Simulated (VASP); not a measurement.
# TlMo3 (Pm-3m) in VASP: notebook

Runs on TlMo3. Level: PBE. Tasks: single point, relaxation of cell and atoms.

Program: VASP 6.6.1. These are calculated values, not measurements. Logs are shortened: lines on timing, memory, paths and dates and some standing lists are left out, and cuts for length are marked.

## (1) The cell of the first run

The structure is cubic, space group Pm-3m (No. 221). The conventional cell has a = 4.088 Å, b = 4.088 Å, c = 4.088 Å, α = 90.00°, β = 90.00°, γ = 90.00°. Tl (site symmetry m-3m) has 12 Mo at 2.89 Å within 3.8 Å. Within 3.8 Å of Mo (site symmetry 4/mmm) lie 4 Tl at 2.89 Å and 8 Mo at 2.89 Å.

## (2) Single point, PBE

INCAR

```
  ALGO = Fast
  EDIFF = 1E-6
  ENCUT = 520
  GGA = PE
  ISIF = 2
  ISMEAR = 0
  LASPH = T
  LCHARG = F
  LREAL = F
  LWAVE = F
  NBANDS = 36
  NELM = 100
  PREC = Accurate
  SIGMA = 0.1
```

KPOINTS

```
k-points
0
Gamma
  12 12 12
```

POSCAR

```
TlMo3
1.0
    4.0875223849      0.0000000000      0.0000000000
    0.0000000000      4.0875223849      0.0000000000
    0.0000000000      0.0000000000      4.0875223849
Tl Mo
1 3
Direct
    0.0000000000      0.0000000000      0.0000000000
    0.0000000000      0.5000000000      0.5000000000
    0.5000000000      0.0000000000      0.5000000000
    0.5000000000      0.5000000000      0.0000000000
```

Potentials or basis: VASP PAW PBE potentials, release 64 (Tl_d, Mo_sv).

Command:

```bash
$ cat potpaw_PBE.64/Tl_d/POTCAR potpaw_PBE.64/Mo_sv/POTCAR > POTCAR
$ mpirun -np 1 vasp_std > vasp.out
```

OUTCAR:

```text
EDIFF = 1E-6
   ENCUT = 520
   GGA = PE
   ISIF = 2
   ISMEAR = 0
   LASPH = T
   LREAL = F
   NELM = 100
   PREC = Accurate

 ion  position               nearest neighbor table
   1  0.000  0.000  0.000-   2 2.89   3 2.89   4 2.89   2 2.89   3 2.89   2 2.89   4 2.89   2 2.89
                             3 2.89   4 2.89   3 2.89   4 2.89
   2  0.000  0.500  0.500-   1 2.89   3 2.89   4 2.89   1 2.89   4 2.89   1 2.89   3 2.89   1 2.89
                             3 2.89   4 2.89   4 2.89   3 2.89
   3  0.500  0.000  0.500-   1 2.89   2 2.89   4 2.89   1 2.89   4 2.89   2 2.89   4 2.89   4 2.89
                             1 2.89   2 2.89   1 2.89   2 2.89
   4  0.500  0.500  0.000-   1 2.89   2 2.89   3 2.89   2 2.89   3 2.89   1 2.89   3 2.89   3 2.89
                             1 2.89   2 2.89   2 2.89   1 2.89

  LATTYP: Found a simple cubic cell.
 ALAT       =     4.0875223849

  Lattice vectors:

 A1 = (   4.0875223849,   0.0000000000,   0.0000000000)
 A2 = (   0.0000000000,   4.0875223849,   0.0000000000)
 A3 = (   0.0000000000,   0.0000000000,   4.0875223849)

Analysis of symmetry for initial positions (statically):
=====================================================================
 Subroutine PRICEL returns:
 Original cell was already a primitive cell.

 Routine SETGRP: Setting up the symmetry group for a
 simple cubic supercell.

 Subroutine GETGRP returns: Found 48 space group operations
 (whereof 48 operations were pure point group operations)
 out of a pool of 48 trial point group operations.

The static configuration has the point symmetry O_h .

Analysis of symmetry for dynamics (positions and initial velocities):
=====================================================================
 Subroutine PRICEL returns:
 Original cell was already a primitive cell.

 Routine SETGRP: Setting up the symmetry group for a
 simple cubic supercell.

 Subroutine GETGRP returns: Found 48 space group operations
 (whereof 48 operations were pure point group operations)
 out of a pool of 48 trial point group operations.

The dynamic configuration has the point symmetry O_h .

 Subroutine INISYM returns: Found 48 space group operations
 (whereof 48 operations are pure point group operations),
 and found     1 'primitive' translations

----------------------------------------------------------------------------------------

                                     Primitive cell

  volume of cell :      68.2937

  direct lattice vectors                    reciprocal lattice vectors
     4.087522385  0.000000000  0.000000000     0.244646978  0.000000000  0.000000000
     0.000000000  4.087522385  0.000000000     0.000000000  0.244646978  0.000000000
     0.000000000  0.000000000  4.087522385     0.000000000  0.000000000  0.244646978

  length of vectors
     4.087522385  4.087522385  4.087522385     0.244646978  0.244646978  0.244646978

  position of ions in fractional coordinates (direct lattice)
     0.000000000  0.000000000  0.000000000
     0.000000000  0.500000000  0.500000000
     0.500000000  0.000000000  0.500000000
     0.500000000  0.500000000  0.000000000

  ion indices of the primitive-cell ions
   primitive index   ion index
                 1           1
                 2           2
                 3           3
                 4           4

----------------------------------------------------------------------------------------

 KPOINTS: k-points

Automatic generation of k-mesh.
 Grid dimensions read from file:
 generate k-points for:   12   12   12

 Generating k-lattice:

  Cartesian coordinates                     Fractional coordinates (reciprocal lattice)
     0.020387248  0.000000000  0.000000000     0.083333333  0.000000000  0.000000000
     0.000000000  0.020387248  0.000000000     0.000000000  0.083333333  0.000000000
     0.000000000  0.000000000  0.020387248     0.000000000  0.000000000  0.083333333

  Length of vectors
     0.020387248  0.020387248  0.020387248

  Shift w.r.t. Gamma in fractional coordinates (k-lattice)
     0.000000000  0.000000000  0.000000000

 Subroutine IBZKPT returns following result:
 ===========================================

 Found     84 irreducible k-points:

 Following reciprocal coordinates:
            Coordinates               Weight
  0.000000  0.000000  0.000000      1.000000
  0.083333  0.000000  0.000000      6.000000
  0.166667  0.000000  0.000000      6.000000
  0.250000  0.000000  0.000000      6.000000
  0.333333  0.000000  0.000000      6.000000
  0.416667  0.000000  0.000000      6.000000
[... 16 lines left out ...]
  0.333333  0.333333  0.000000     12.000000
  0.416667  0.333333  0.000000     24.000000
 [... further k-points ...]
   k-points           NKPTS =     84   k-points in BZ     NKDIM =     84   number of bands    NBANDS=     36
   number of dos      NEDOS =    301   number of ions     NIONS =      4
   total plane-waves  NPLWV =  27000
   dimension x,y,z NGX =    30 NGY =   30 NGZ =   30
   dimension x,y,z NGXF=    60 NGYF=   60 NGZF=   60
   ions per type =               1   3
   NGX,Y,Z   is equivalent  to a cutoff of  12.20, 12.20, 12.20 a.u.
   NGXF,Y,Z  is equivalent  to a cutoff of  24.40, 24.40, 24.40 a.u.
 SYSTEM =  unknown system
   PREC   = accura    normal or accurate (medium, high low for compatibility)
   ISTART =      0    job   : 0-new  1-cont  2-samecut
   ICHARG =      2    charge: 1-file 2-atom 10-const
   ISPIN  =      1    spin polarized calculation?
   LNONCOLLINEAR =      F non collinear calculations
   LSORBIT =      F    spin-orbit coupling
   LASPH  =      T    aspherical Exc in radial PAW
   ENCUT  =  520.0 eV  38.22 Ry    6.18 a.u.   7.60  7.60  7.60*2*pi/ulx,y,z
   NELM   =    100;   NELMIN=  2; NELMDL= -5     # of ELM steps
   EDIFF  = 0.1E-05   stopping-criterion for ELM
   LREAL  =      F    real-space projection
   EDIFFG = 0.1E-04   stopping-criterion for IOM
   NSW    =      0    number of steps for IOM
   IBRION =     -1    ionic relax: 0-MD 1-quasi-New 2-CG
   NFREE  =      0    steps in history (QN), initial steepest desc. (CG)
   ISIF   =      2    stress and relaxation
   ISYM   =      2    0-nonsym 1-usesym 2-fastsym
   POTIM  = 0.5000    time-step for ionic-motion
   TEBEG  =    0.0;   TEEND  =   0.0 temperature during run
   PSTRESS=    0.0 pullay stress
   NELECT =      55.0000    total number of electrons
   NUPDOWN=      -1.0000    fix difference up-down
   EMIN   =  10.00;   EMAX   =-10.00  energy-range for DOS
   EFERMI =   0.00;   METHOD = LEGACY
   ISMEAR =     0;   SIGMA  =   0.10  broadening in eV -4-tet -1-fermi 0-gaus
   EFERMI_NEDOS =   21; number of points for ismear=-14 and -15
   IALGO  =     68    algorithm
   IMIX   =      4    mixing-type and parameters
     AMIX     =   0.40;   BMIX     =  1.00
     AMIX_MAG =   1.60;   BMIX_MAG =  1.00
  volume/ion in A,a.u.               =      17.07       115.22
  Fermi-wavevector in a.u.,A,eV,Ry     =   1.523125  2.878289 31.564294  2.319910
  Thomas-Fermi vector in A             =   2.631611
   LORBIT       =      0    0 simple, 1 ext, 2 COOP (PROOUT), +10 PAW based schemes
   GGA     = PE    functional components
   LHFCALC =     F    Hartree Fock is set to
   AEXX    =    0.0000 exact exchange contribution
   IVDW    =     0    specifies the selected vdW correction
   LEPSILON=     F    determine dielectric tensor
   LRPA    =     F    only Hartree local field effects (RPA)
 non-spin polarized calculation
 RMM-DIIS sequential band-by-band and
 Gauss-broadening in eV      SIGMA  =   0.10
  energy-cutoff  :      520.00
  volume of cell :       68.29
 maximum number of plane-waves:      1856
   NGX = 15   NGY = 15   NGZ = 15

 number of electron      54.9999980 magnetization

 Free energy of the ion-electron system (eV)
  ---------------------------------------------------
  ext. energy  EPLUGINS =         0.00000000
  ---------------------------------------------------
  free energy    TOTEN  =       -32.64591838 eV

  energy without entropy =      -32.62903868  energy(sigma->0) =      -32.63747853

 E-fermi :  11.8603     XC(G=0): -12.9221

 val. band max:       11.8583928544   @ k =   0.4167   0.0000   0.0000
 cond. band min:      11.8663623858   @ k =   0.4167   0.3333   0.0000
 fundamental gap:      0.0079695314
 Fermi energy:        11.8602718339

 k-point     1 :       0.0000    0.0000    0.0000
  band No.  band energies     occupation
      1     -49.3710      2.00000
      2     -49.1981      2.00000
      3     -49.1981      2.00000
      4     -23.7237      2.00000
      5     -23.7237      2.00000
      6     -23.7237      2.00000
[... 28 lines left out ...]
     35      15.5181      0.00000
     36      15.5186      0.00000

 k-point     2 :       0.0833    0.0000    0.0000
  band No.  band energies     occupation
      1     -49.3684      2.00000
      2     -49.2007      2.00000
      3     -49.1981      2.00000
      4     -23.7169      2.00000
      5     -23.7169      2.00000
      6     -23.7136      2.00000
[... 28 lines left out ...]
     35      15.4872      0.00000
     36      15.5185      0.00000

 k-point     3 :       0.1667    0.0000    0.0000
  band No.  band energies     occupation
      1     -49.3608      2.00000
      2     -49.2083      2.00000
      3     -49.1980      2.00000
      4     -23.6974      2.00000
      5     -23.6974      2.00000
      6     -23.6839      2.00000
[... 28 lines left out ...]
     35      15.6408      0.00000
     36      15.6409      0.00000
[... 742 lines left out ...]
 k-point    23 :       0.3333    0.3333    0.0000
  band No.  band energies     occupation
      1     -49.3041      2.00000
      2     -49.2409      2.00000
      3     -49.2211      2.00000
      4     -23.6903      2.00000
      5     -23.5455      2.00000
      6     -23.5311      2.00000
[... 28 lines left out ...]
     35      16.1831      0.00000
     36      16.6295      0.00000

 k-point    24 :       0.4167    0.3333    0.0000
  band No.  band energies     occupation
      1     -49.2913      2.00000
      2     -49.2493      2.00000
      3     -49.2253      2.00000
      4     -23.6853      2.00000
      5     -23.5799      2.00000
      6     -23.4923      2.00000
[... 28 lines left out ...]
     35      16.0990      0.00000
     36      16.5678      0.00000

 [... further k-points ...]

------------------------ aborting loop because EDIFF is reached ----------------------------------------

  FORCE on cell =-STRESS in cart. coord.  units (eV):
  Direction    XX          YY          ZZ          XY          YZ          ZX
  --------------------------------------------------------------------------------------
  -------------------------------------------------------------------------------------
  Total        0.1270661      0.1270661      0.1270661      0.0000000     -0.0000000      0.0000000
  in kB        2.9809855      2.9809855      2.9809855      0.0000000     -0.0000000      0.0000000
  external PRESSURE =       2.9809855 kB  Pullay stress =       0.0000000 kB

 VOLUME and BASIS-vectors are now :
 -----------------------------------------------------------------------------
  energy-cutoff  :      520.00
  volume of cell :       68.29
      direct lattice vectors                 reciprocal lattice vectors
     4.087522385  0.000000000  0.000000000     0.244646978  0.000000000  0.000000000
     0.000000000  4.087522385  0.000000000     0.000000000  0.244646978  0.000000000
     0.000000000  0.000000000  4.087522385     0.000000000  0.000000000  0.244646978

 POSITION                                       TOTAL-FORCE (eV/Angst)
 -----------------------------------------------------------------------------------
      0.00000      0.00000      0.00000         0.000000      0.000000      0.000000
      0.00000      2.04376      2.04376         0.000000      0.000000      0.000000
      2.04376      0.00000      2.04376         0.000000      0.000000      0.000000
      2.04376      2.04376      0.00000         0.000000      0.000000      0.000000
 -----------------------------------------------------------------------------------
    total drift:                                0.000000      0.000000     -0.000000

  FREE ENERGIE OF THE ION-ELECTRON SYSTEM (eV)
  ---------------------------------------------------
  free  energy   TOTEN  =       -32.6459183755 eV

  energy  without entropy=      -32.6290386776  energy(sigma->0) =      -32.63747853
```

Wall time 91 s (1 thread of Intel Xeon 6975P-C (Granite Rapids), shared host); peak memory 0.28 GiB.

Results:

```
Free energy            : -32.6459 eV
Pressure               : 0.3 GPa
Band gap on the k mesh : zero (an odd number of electrons rules out a gap without spin polarisation)
```

Levels at points of the mesh, in eV from the Fermi level:
| k point | band 23 | band 24 | band 25 | band 26 | band 27 | band 28 | band 29 | band 30 | band 31 | band 32 |
| --- | --- | --- | --- | --- | --- | --- | --- | --- | --- | --- |
| (0.00, 0.00, 0.00) | -3.00 | -3.00 | 0.58 | 0.58 | 0.58 | 0.76 | 0.76 | 0.76 | 2.03 | 2.03 |
| (0.50, 0.00, 0.00) | -3.13 | -1.50 | -1.01 | -1.01 | -0.94 | -0.04 | 0.12 | 0.34 | 0.34 | 0.53 |
| (0.50, 0.50, 0.00) | -2.43 | -2.35 | -2.28 | -0.85 | -0.85 | -0.12 | -0.06 | -0.06 | 0.91 | 1.05 |
| (0.50, 0.50, 0.50) | -1.57 | -1.57 | -1.45 | -1.45 | -1.45 | 0.52 | 0.52 | 0.52 | 0.90 | 1.16 |

Caveat: spin-orbit coupling is left out, which moves the levels of the heavy elements.

## (3) Relaxation of cell and atoms, PBE

INCAR

```
PREC     = Accurate       # precision mode
ENCUT    = 600            # plane-wave cutoff, eV
EDIFF    = 1E-6           # SCF threshold, eV
ISMEAR   = 0              # smearing method
SIGMA    = 0.1            # smearing width, eV
LREAL    = F              # projectors in reciprocal space
LASPH    = T              # aspherical terms in the spheres
NELM     = 100            # most SCF steps
ALGO     = Fast           # electronic algorithm
ISIF     = 3              # what is computed and relaxed
LWAVE    = F              # write WAVECAR
LCHARG   = F              # write CHGCAR
GGA      = PE             # functional
IBRION   = 2              # ionic algorithm
NSW      = 100            # ionic steps
EDIFFG   = -0.01          # ionic threshold
```

KPOINTS

```
Automatic mesh
0
Gamma
  12 12 12
```

POSCAR

```
TlMo3
1.0
    4.0867526031      0.0000000000      0.0000000000
    0.0000000000      4.0867526031      0.0000000000
    0.0000000000      0.0000000000      4.0867526031
Tl Mo
1 3
Direct
    0.0000000000      0.0000000000      0.0000000000
    0.0000000000      0.5000000000      0.5000000000
    0.5000000000      0.0000000000      0.5000000000
    0.5000000000      0.5000000000      0.0000000000
```

Potentials or basis: VASP PAW PBE potentials, release 64 (Tl_d, Mo_sv).

Command:

```bash
$ cat potpaw_PBE.64/Tl_d/POTCAR potpaw_PBE.64/Mo_sv/POTCAR > POTCAR
$ mpirun -np 1 vasp_std > vasp.out
```

Wall time 3.8 min (1 thread of Intel Xeon 6975P-C (Granite Rapids), shared host); peak memory 0.36 GiB.

The run converged. Its results:

```yaml
Free_energy: -32.6458 eV
Relaxed_volume: 17.09 Å³/atom
Relaxed_cell: a = 4.089 Å, b = 4.089 Å, c = 4.089 Å, α = 90.00°, β = 90.00°, γ = 90.00°
Space_group_after_relaxing_to_0.1_Å: Pm-3m (No. 221)
Energy_gained_by_relaxing: 0.0 meV/atom
Ionic_steps: 3
Pressure_after_relaxing: 0.0 GPa
Band_gap_on_the_k_mesh: zero (an odd number of electrons rules out a gap without spin polarisation)
```

Step by step:
```
step  energy change (eV)  largest force (eV/Å)  pressure (GPa)  volume (Å³)
   1              0.0000                0.0000            0.35        68.26
   2              0.0005                0.0000           -0.75        68.62
   3             -0.0001                0.0000            0.01        68.37
```

Final structure:
```
Tl Mo
1.0
     4.08900    0.00000    0.00000
     0.00000    4.08900    0.00000
     0.00000    0.00000    4.08900
Tl Mo
1 3
Direct
  0.00000 0.00000 0.00000
  0.00000 0.50000 0.50000
  0.50000 0.00000 0.50000
  0.50000 0.50000 0.00000
```

Levels at points of the mesh, in eV from the Fermi level:
| k point | band 23 | band 24 | band 25 | band 26 | band 27 | band 28 | band 29 | band 30 | band 31 | band 32 |
| --- | --- | --- | --- | --- | --- | --- | --- | --- | --- | --- |
| (0.00, 0.00, 0.00) | -3.00 | -3.00 | 0.58 | 0.58 | 0.58 | 0.76 | 0.76 | 0.76 | 2.02 | 2.02 |
| (0.50, 0.00, 0.00) | -3.12 | -1.49 | -1.01 | -1.01 | -0.94 | -0.04 | 0.12 | 0.34 | 0.34 | 0.53 |
| (0.50, 0.50, 0.00) | -2.43 | -2.34 | -2.28 | -0.85 | -0.85 | -0.12 | -0.06 | -0.06 | 0.91 | 1.05 |
| (0.50, 0.50, 0.50) | -1.57 | -1.57 | -1.44 | -1.44 | -1.44 | 0.52 | 0.52 | 0.52 | 0.90 | 1.16 |

Caveat: spin-orbit coupling is left out, which moves the levels of the heavy elements.
